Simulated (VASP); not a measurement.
# Ta4O (P4/mmm) in VASP: a series of runs

The runs below take Ta4O through single point, with PBEsol.

Everything below comes from runs of VASP 6.6.1. Logs are shortened: lines on timing, memory, paths and dates and some standing lists are left out, and cuts for length are marked.

### Step 1. The cell of the first run

The structure is tetragonal, space group P4/mmm (No. 123). The conventional cell has a = 3.459 Å, b = 3.459 Å, c = 6.327 Å, α = 90.00°, β = 90.00°, γ = 90.00°. Within 3.2 Å of Ta (site symmetry 4/mmm) lie 4 O at 2.45 Å and 10 Ta at 3.03 to 3.16 Å. Within 2.4 Å of Ta (site symmetry 4mm) lie 1 O at 1.79 Å. Ta (site symmetry 4/mmm) has 14 Ta at 2.81 to 3.46 Å within 3.7 Å. Within 2.5 Å of O (site symmetry 4/mmm) lie 6 Ta at 1.79 to 2.45 Å.

### Step 2. Single point, PBEsol

INCAR reads:

```
SYSTEM = Ta4O
PREC = Accurate
ENCUT = 520
EDIFF = 1E-6
ISMEAR = 0
SIGMA = 0.15
LREAL = .FALSE.
LASPH = .TRUE.
NELM = 80
ALGO = Normal
ISIF = 2
LWAVE = .FALSE.
LCHARG = .FALSE.
GGA = PS
NBANDS = 33
```

KPOINTS reads:

```
Automatic mesh
0
G
  16 16 8
  0 0 0
```

POSCAR reads:

```
Ta4O
1.0
    3.4588781191      0.0000000000      0.0000000000
    0.0000000000      3.4588781191      0.0000000000
    0.0000000000      0.0000000000      6.3271294722
Ta O
4 1
Direct
    0.0000000000      0.0000000000      0.5000000000
    0.5000000000      0.5000000000      0.7827832025
    0.5000000000      0.5000000000      0.2172167975
    0.0000000000      0.0000000000      0.0000000000
    0.5000000000      0.5000000000      0.5000000000
```

Potentials or basis: VASP PAW PBE potentials, release 64 (Ta_pv, O).

On the command line:

```
$ cat potpaw_PBE.64/Ta_pv/POTCAR potpaw_PBE.64/O/POTCAR > POTCAR
$ mpirun -np 1 vasp_std > vasp.out
```

OUTCAR:

```text
SYSTEM = Ta4O
   PREC = Accurate
   ENCUT = 520
   EDIFF = 1E-6
   ISMEAR = 0
   LREAL = .FALSE.
   LASPH = .TRUE.
   NELM = 80
   ISIF = 2
   GGA = PS

 ion  position               nearest neighbor table
   1  0.000  0.000  0.500-   5 2.45   5 2.45   5 2.45   5 2.45   3 3.03   3 3.03   2 3.03   3 3.03
                             2 3.03   2 3.03   3 3.03   2 3.03   4 3.16   4 3.16
   2  0.500  0.500  0.783-   5 1.79   3 2.75   4 2.81   4 2.81   4 2.81   4 2.81   1 3.03   1 3.03
                             1 3.03   1 3.03   3 3.58
   3  0.500  0.500  0.217-   5 1.79   2 2.75   4 2.81   4 2.81   4 2.81   4 2.81   1 3.03   1 3.03
                             1 3.03   1 3.03   2 3.58
   4  0.000  0.000  0.000-   2 2.81   3 2.81   2 2.81   3 2.81   2 2.81   3 2.81   2 2.81   3 2.81
                             1 3.16   1 3.16
   5  0.500  0.500  0.500-   2 1.79   3 1.79   1 2.45   1 2.45   1 2.45   1 2.45

  LATTYP: Found a simple tetragonal cell.
 ALAT       =     3.4588781191
 C/A-ratio  =     1.8292432559

  Lattice vectors:

 A1 = (   3.4588781191,   0.0000000000,   0.0000000000)
 A2 = (   0.0000000000,   3.4588781191,   0.0000000000)
 A3 = (   0.0000000000,   0.0000000000,   6.3271294722)

Analysis of symmetry for initial positions (statically):
=====================================================================
 Subroutine PRICEL returns:
 Original cell was already a primitive cell.

 Routine SETGRP: Setting up the symmetry group for a
 simple tetragonal supercell.

 Subroutine GETGRP returns: Found 16 space group operations
 (whereof 16 operations were pure point group operations)
 out of a pool of 16 trial point group operations.

The static configuration has the point symmetry D_4h.

Analysis of symmetry for dynamics (positions and initial velocities):
=====================================================================
 Subroutine PRICEL returns:
 Original cell was already a primitive cell.

 Routine SETGRP: Setting up the symmetry group for a
 simple tetragonal supercell.

 Subroutine GETGRP returns: Found 16 space group operations
 (whereof 16 operations were pure point group operations)
 out of a pool of 16 trial point group operations.

The dynamic configuration has the point symmetry D_4h.

 Subroutine INISYM returns: Found 16 space group operations
 (whereof 16 operations are pure point group operations),
 and found     1 'primitive' translations

----------------------------------------------------------------------------------------

                                     Primitive cell

  volume of cell :      75.6968

  direct lattice vectors                    reciprocal lattice vectors
     3.458878119  0.000000000  0.000000000     0.289111083  0.000000000  0.000000000
     0.000000000  3.458878119  0.000000000     0.000000000  0.289111083  0.000000000
     0.000000000  0.000000000  6.327129472     0.000000000  0.000000000  0.158049555

  length of vectors
     3.458878119  3.458878119  6.327129472     0.289111083  0.289111083  0.158049555

  position of ions in fractional coordinates (direct lattice)
     0.000000000  0.000000000  0.500000000
     0.500000000  0.500000000  0.782783202
     0.500000000  0.500000000  0.217216798
     0.000000000  0.000000000  0.000000000
     0.500000000  0.500000000  0.500000000

  ion indices of the primitive-cell ions
   primitive index   ion index
                 1           1
                 2           2
                 3           3
                 4           4
                 5           5

----------------------------------------------------------------------------------------

 KPOINTS: Automatic mesh

Automatic generation of k-mesh.
 Grid dimensions read from file:
 generate k-points for:   16   16    8

 Generating k-lattice:

  Cartesian coordinates                     Fractional coordinates (reciprocal lattice)
     0.018069443  0.000000000  0.000000000     0.062500000  0.000000000  0.000000000
     0.000000000  0.018069443  0.000000000     0.000000000  0.062500000  0.000000000
     0.000000000  0.000000000  0.019756194     0.000000000  0.000000000  0.125000000

  Length of vectors
     0.018069443  0.018069443  0.019756194

  Shift w.r.t. Gamma in fractional coordinates (k-lattice)
     0.000000000  0.000000000  0.000000000

 Subroutine IBZKPT returns following result:
 ===========================================

 Found    225 irreducible k-points:

 Following reciprocal coordinates:
            Coordinates               Weight
  0.000000  0.000000  0.000000      1.000000
  0.062500  0.000000  0.000000      4.000000
  0.125000  0.000000  0.000000      4.000000
  0.187500  0.000000  0.000000      4.000000
  0.250000  0.000000  0.000000      4.000000
  0.312500  0.000000  0.000000      4.000000
[... 16 lines left out ...]
  0.437500  0.125000  0.000000      8.000000
  0.500000  0.125000  0.000000      4.000000
 [... further k-points ...]
   k-points           NKPTS =    225   k-points in BZ     NKDIM =    225   number of bands    NBANDS=     33
   number of dos      NEDOS =    301   number of ions     NIONS =      5
   total plane-waves  NPLWV =  37632
   dimension x,y,z NGX =    28 NGY =   28 NGZ =   48
   dimension x,y,z NGXF=    56 NGYF=   56 NGZF=   96
   ions per type =               4   1
   NGX,Y,Z   is equivalent  to a cutoff of  13.46, 13.46, 12.61 a.u.
   NGXF,Y,Z  is equivalent  to a cutoff of  26.92, 26.92, 25.22 a.u.
 SYSTEM =  Ta4O
   PREC   = accura    normal or accurate (medium, high low for compatibility)
   ISTART =      0    job   : 0-new  1-cont  2-samecut
   ICHARG =      2    charge: 1-file 2-atom 10-const
   ISPIN  =      1    spin polarized calculation?
   LNONCOLLINEAR =      F non collinear calculations
   LSORBIT =      F    spin-orbit coupling
   LASPH  =      T    aspherical Exc in radial PAW
   ENCUT  =  520.0 eV  38.22 Ry    6.18 a.u.   6.43  6.43 11.76*2*pi/ulx,y,z
   NELM   =     80;   NELMIN=  2; NELMDL= -5     # of ELM steps
   EDIFF  = 0.1E-05   stopping-criterion for ELM
   LREAL  =      F    real-space projection
   EDIFFG = 0.1E-04   stopping-criterion for IOM
   NSW    =      0    number of steps for IOM
   IBRION =     -1    ionic relax: 0-MD 1-quasi-New 2-CG
   NFREE  =      0    steps in history (QN), initial steepest desc. (CG)
   ISIF   =      2    stress and relaxation
   ISYM   =      2    0-nonsym 1-usesym 2-fastsym
   POTIM  = 0.5000    time-step for ionic-motion
   TEBEG  =    0.0;   TEEND  =   0.0 temperature during run
   PSTRESS=    0.0 pullay stress
   NELECT =      50.0000    total number of electrons
   NUPDOWN=      -1.0000    fix difference up-down
   EMIN   =  10.00;   EMAX   =-10.00  energy-range for DOS
   EFERMI =   0.00;   METHOD = LEGACY
   ISMEAR =     0;   SIGMA  =   0.15  broadening in eV -4-tet -1-fermi 0-gaus
   EFERMI_NEDOS =   21; number of points for ismear=-14 and -15
   IALGO  =     38    algorithm
   IMIX   =      4    mixing-type and parameters
     AMIX     =   0.40;   BMIX     =  1.00
     AMIX_MAG =   1.60;   BMIX_MAG =  1.00
  volume/ion in A,a.u.               =      15.14       102.17
  Fermi-wavevector in a.u.,A,eV,Ry     =   1.425736  2.694250 27.656874  2.032723
  Thomas-Fermi vector in A             =   2.546088
   LORBIT       =      0    0 simple, 1 ext, 2 COOP (PROOUT), +10 PAW based schemes
   GGA     = PS    functional components
   LHFCALC =     F    Hartree Fock is set to
   AEXX    =    0.0000 exact exchange contribution
   IVDW    =     0    specifies the selected vdW correction
   LEPSILON=     F    determine dielectric tensor
   LRPA    =     F    only Hartree local field effects (RPA)
 non-spin polarized calculation
 Gauss-broadening in eV      SIGMA  =   0.15
  energy-cutoff  :      520.00
  volume of cell :       75.70
 maximum number of plane-waves:      2079
 NGX is ok and might be reduce to    28

 number of electron      49.9999995 magnetization

 Free energy of the ion-electron system (eV)
  ---------------------------------------------------
  ext. energy  EPLUGINS =         0.00000000
  ---------------------------------------------------
  free energy    TOTEN  =       -56.16820878 eV

  energy without entropy =      -56.12554683  energy(sigma->0) =      -56.14687780

 E-fermi :   6.5491     XC(G=0): -12.9021

 val. band max:        6.5488525090   @ k =   0.0625   0.0000   0.2500
 cond. band min:       6.5534003336   @ k =   0.5000   0.5000   0.1250
 fundamental gap:      0.0045478246
 Fermi energy:         6.5491199903

 k-point     1 :       0.0000    0.0000    0.0000
  band No.  band energies     occupation
      1     -28.7819      2.00000
      2     -28.7653      2.00000
      3     -28.7653      2.00000
      4     -28.2916      2.00000
      5     -27.9043      2.00000
      6     -27.7332      2.00000
[... 25 lines left out ...]
     32       8.7693      0.00000
     33       9.5579      0.00000

 k-point     2 :       0.0625    0.0000    0.0000
  band No.  band energies     occupation
      1     -28.8487      2.00000
      2     -28.7635      2.00000
      3     -28.7069      2.00000
      4     -28.2907      2.00000
      5     -27.9099      2.00000
      6     -27.7297      2.00000
[... 25 lines left out ...]
     32       9.0892      0.00000
     33       9.6308      0.00000

 k-point     3 :       0.1250    0.0000    0.0000
  band No.  band energies     occupation
      1     -28.9276      2.00000
      2     -28.7585      2.00000
      3     -28.6513      2.00000
      4     -28.2890      2.00000
      5     -27.9240      2.00000
      6     -27.7201      2.00000
[... 25 lines left out ...]
     32       9.7571      0.00000
     33       9.7924      0.00000

 k-point     4 :       0.1875    0.0000    0.0000
  band No.  band energies     occupation
      1     -29.0067      2.00000
      2     -28.7509      2.00000
      3     -28.6066      2.00000
      4     -28.2891      2.00000
      5     -27.9404      2.00000
      6     -27.7064      2.00000
[... 25 lines left out ...]
     32       9.9409      0.00000
     33      10.3728      0.00000

 k-point     5 :       0.2500    0.0000    0.0000
  band No.  band energies     occupation
      1     -29.0805      2.00000
      2     -28.7420      2.00000
      3     -28.5721      2.00000
      4     -28.2941      2.00000
      5     -27.9511      2.00000
      6     -27.6917      2.00000
[... 604 lines left out ...]
 k-point    22 :       0.3750    0.1250    0.0000
  band No.  band energies     occupation
      1     -29.1657      2.00000
      2     -28.7622      2.00000
      3     -28.5394      2.00000
      4     -28.3017      2.00000
      5     -27.9356      2.00000
      6     -27.7461      2.00000
[... 25 lines left out ...]
     32       9.7401      0.00000
     33      10.1282      0.00000

 k-point    23 :       0.4375    0.1250    0.0000
  band No.  band energies     occupation
      1     -29.1918      2.00000
      2     -28.7527      2.00000
      3     -28.5402      2.00000
      4     -28.3088      2.00000
      5     -27.9260      2.00000
      6     -27.7283      2.00000
[... 25 lines left out ...]
     32       9.8442      0.00000
     33      10.2356      0.00000

 k-point    24 :       0.5000    0.1250    0.0000
  band No.  band energies     occupation
      1     -29.2009      2.00000
      2     -28.7490      2.00000
      3     -28.5410      2.00000
      4     -28.3116      2.00000
      5     -27.9216      2.00000
      6     -27.7202      2.00000
[... 25 lines left out ...]
     32       9.8798      0.00000
     33      10.0516      0.00000

 [... further k-points ...]
[... 5 lines left out ...]
  --------------------------------------------------------------------------------------
  -------------------------------------------------------------------------------------
  Total       -0.5254035     -0.5254035     33.3971667      0.0000000      0.0000000      0.0000000
  in kB      -11.1205505    -11.1205505    706.8755620      0.0000000      0.0000000      0.0000000
  external PRESSURE =     228.2114870 kB  Pullay stress =       0.0000000 kB

 VOLUME and BASIS-vectors are now :
 -----------------------------------------------------------------------------
  energy-cutoff  :      520.00
  volume of cell :       75.70
      direct lattice vectors                 reciprocal lattice vectors
     3.458878119  0.000000000  0.000000000     0.289111083  0.000000000  0.000000000
     0.000000000  3.458878119  0.000000000     0.000000000  0.289111083  0.000000000
     0.000000000  0.000000000  6.327129472     0.000000000  0.000000000  0.158049555

 POSITION                                       TOTAL-FORCE (eV/Angst)
 -----------------------------------------------------------------------------------
      0.00000      0.00000      3.16356         0.000000      0.000000      0.000000
      1.72944      1.72944      4.95277         0.000000      0.000000      4.926291
      1.72944      1.72944      1.37436         0.000000     -0.000000     -4.926291
      0.00000      0.00000      0.00000         0.000000      0.000000      0.000000
      1.72944      1.72944      3.16356         0.000000      0.000000      0.000000
 -----------------------------------------------------------------------------------
    total drift:                                0.000000      0.000000      0.000000

  FREE ENERGIE OF THE ION-ELECTRON SYSTEM (eV)
  ---------------------------------------------------
  free  energy   TOTEN  =       -56.1682087751 eV

  energy  without entropy=      -56.1255468313  energy(sigma->0) =      -56.14687780
```

Wall time 3.7 min (1 thread of Intel Xeon 6975P-C (Granite Rapids), shared host); peak memory 0.52 GiB.

What came out:

```yaml
Free_energy: -56.1682 eV
Pressure: 22.8 GPa
Largest_force: 4.926 eV/Å
Band_gap_on_the_k_mesh: zero (bands 25 and 26 overlap by 0.87 eV)
```

Forces in eV/Å, atoms in the order of the input:
```
Ta   0.000  0.000  0.000
Ta   0.000  0.000  4.926
Ta   0.000  0.000 -4.926
Ta   0.000  0.000  0.000
O    0.000  0.000  0.000
```

Stress tensor (GPa, compression positive):
```
-1.11  0.00  0.00
 0.00 -1.11  0.00
 0.00  0.00 70.69
```

Levels at points of the mesh, in eV from the Fermi level:
```
           k point  band 21  band 22  band 23  band 24  band 25  band 26  band 27  band 28  band 29  band 30
(0.00, 0.00, 0.00)    -2.04    -1.11    -1.05    -0.79    -0.40    -0.40     0.81     0.81     1.10     1.48
(0.50, 0.00, 0.00)    -2.36    -1.43    -0.47    -0.19     0.36     0.38     1.22     2.25     2.33     2.35
(0.50, 0.50, 0.00)    -1.29    -0.85    -0.85    -0.78    -0.78    -0.03     1.60     2.56     2.70     2.70
(0.00, 0.00, 0.50)    -2.12    -1.01    -1.01    -0.48    -0.33    -0.22     0.86     1.07     1.07     1.77
(0.50, 0.00, 0.50)    -1.69    -1.62    -1.55    -1.25     0.19     0.48     2.16     2.52     2.53     3.13
(0.50, 0.50, 0.50)    -2.01    -0.92    -0.92    -0.77    -0.77     0.11     2.23     2.57     2.73     2.99
```

Caveat: the stress differs along the axes, from -1 to 71 GPa; the PAW data sets were made with another functional, which shifts forces and pressure a little; spin-orbit coupling is left out, which moves the levels of the heavy elements.

### Step 3. Single point, PBEsol

INCAR reads:

```
SYSTEM = Ta4O
PREC = Accurate
ENCUT = 520
EDIFF = 1E-6
ISMEAR = 0
SIGMA = 0.15
LREAL = .False.
LASPH = .True.
NELM = 100
ALGO = Normal
ISIF = 2
LWAVE = .False.
LCHARG = .False.
GGA = PS
NBANDS = 33
```

KPOINTS reads:

```
regular mesh
0
Gamma
  16 16 8
  0 0 0
```

Changes to POSCAR since step 2:

```diff
@@ -2,5 +2,5 @@
 1.0
-    3.4588781191      0.0000000000      0.0000000000
-    0.0000000000      3.4588781191      0.0000000000
-    0.0000000000      0.0000000000      6.3271294722
+    2.9420551121      0.0000000000      0.0000000000
+    0.0000000000      2.9420551121      0.0000000000
+    0.0000000000      0.0000000000      8.7453185171
 Ta O
```

Potentials or basis: VASP PAW PBE potentials, release 64 (Ta_pv, O).

On the command line:

```
$ cat potpaw_PBE.64/Ta_pv/POTCAR potpaw_PBE.64/O/POTCAR > POTCAR
$ mpirun -np 1 vasp_std > vasp.out
```

OUTCAR:

```text
SYSTEM = Ta4O
   PREC = Accurate
   ENCUT = 520
   EDIFF = 1E-6
   ISMEAR = 0
   LREAL = .False.
   LASPH = .True.
   NELM = 100
   ISIF = 2
   GGA = PS

 ion  position               nearest neighbor table
   1  0.000  0.000  0.500-   5 2.08   5 2.08   5 2.08   5 2.08   3 3.23   3 3.23   2 3.23   3 3.23
                             2 3.23   2 3.23   3 3.23   2 3.23
   2  0.500  0.500  0.783-   5 2.47   4 2.82   4 2.82   4 2.82   4 2.82   1 3.23   1 3.23   1 3.23
                             1 3.23
   3  0.500  0.500  0.217-   5 2.47   4 2.82   4 2.82   4 2.82   4 2.82   1 3.23   1 3.23   1 3.23
                             1 3.23
   4  0.000  0.000  0.000-   2 2.82   3 2.82   2 2.82   3 2.82   2 2.82   3 2.82   2 2.82   3 2.82

[... 1072 lines left out ...]
  Total        6.6633589      6.6633589     -1.6457175      0.0000000      0.0000000      0.0000000
  in kB      141.0348843    141.0348843    -34.8328192      0.0000000      0.0000000      0.0000000
  external PRESSURE =      82.4123165 kB  Pullay stress =       0.0000000 kB

 VOLUME and BASIS-vectors are now :
 -----------------------------------------------------------------------------
  energy-cutoff  :      520.00
  volume of cell :       75.70
      direct lattice vectors                 reciprocal lattice vectors
     2.942055112  0.000000000  0.000000000     0.339898459  0.000000000  0.000000000
     0.000000000  2.942055112  0.000000000     0.000000000  0.339898459  0.000000000
     0.000000000  0.000000000  8.745318517     0.000000000  0.000000000  0.114346893

 POSITION                                       TOTAL-FORCE (eV/Angst)
 -----------------------------------------------------------------------------------
      0.00000      0.00000      4.37266        -0.000000     -0.000000      0.000000
      1.47103      1.47103      6.84569        -0.000000      0.000000     -2.064530
      1.47103      1.47103      1.89963         0.000000     -0.000000      2.064530
      0.00000      0.00000      0.00000        -0.000000     -0.000000      0.000000
      1.47103      1.47103      4.37266        -0.000000     -0.000000      0.000000
 -----------------------------------------------------------------------------------
    total drift:                                0.000000     -0.000000      0.000000

  FREE ENERGIE OF THE ION-ELECTRON SYSTEM (eV)
  ---------------------------------------------------
  free  energy   TOTEN  =       -57.3873231011 eV

  energy  without entropy=      -57.3251702474  energy(sigma->0) =      -57.35624667
```

Run time: 3.2 min. Hardware: 1 thread of Intel Xeon 6975P-C (Granite Rapids), shared host; peak memory 0.52 GiB.

Results:

| Item | Value |
| --- | --- |
| Free energy | -57.3873 eV |
| Pressure | 8.2 GPa |
| Largest force | 2.065 eV/Å |
| Band gap on the k mesh | zero (bands 25 and 26 overlap by 0.94 eV) |

Forces on the atoms (eV/Å):
```
Ta   0.000  0.000  0.000
Ta   0.000  0.000 -2.065
Ta   0.000  0.000  2.065
Ta   0.000  0.000  0.000
O    0.000  0.000  0.000
```

Caveat: the stress differs along the axes, from -3 to 14 GPa; the PAW data sets were made with another functional, which shifts forces and pressure a little; spin-orbit coupling is left out, which moves the levels of the heavy elements.
